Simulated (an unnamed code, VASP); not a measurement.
**One calculation of CdSe, two programs**

```xyz
2
Lattice="0.0000 3.0064 3.0064 3.0064 0.0000 3.0064 3.0064 3.0064 0.0000" Properties=species:S:1:pos:R:3 pbc="T T T"
Cd    0.0000    0.0000    0.0000
Se    1.5032    1.5032    1.5032
```

Change from the starting cell: hydrostatic strain -2.0%.

Alike in both runs: task single point; functional r2SCAN; k mesh 8 × 8 × 8; occupations fermi-dirac, width 0.02 eV; non-collinear spin, spin-orbit coupling.

|  | VASP | unnamed code |
| --- | --- | --- |
| version | VASP 6.6.1 | unnamed code |
| potentials or method | VASP PAW PBE potentials, release 64 (Cd, Se) | plane waves, PAW |
| plane-wave cutoff (eV) | 520 | 500 |
| valence electrons in the cell | 18 | 36 |

```tsv
	VASP	unnamed code	unnamed code less VASP
pressure (GPa)	3.8	3.5	-0.34
```

VASP's potentials were made for PBE, not for r2SCAN. VASP's potentials hold 18 valence electrons a cell and the unnamed code's 36, so a difference there can come from the potentials and not from the codes.

Run times:

- unnamed code: 4.8 s of wall time on 1 NVIDIA H100 GPU, with 2 threads of an AMD EPYC 7R13 (Zen 3).

Each run was timed once on a host shared with other jobs, which can slow it. A time includes anything else that the run computed. The unnamed code was a development build.
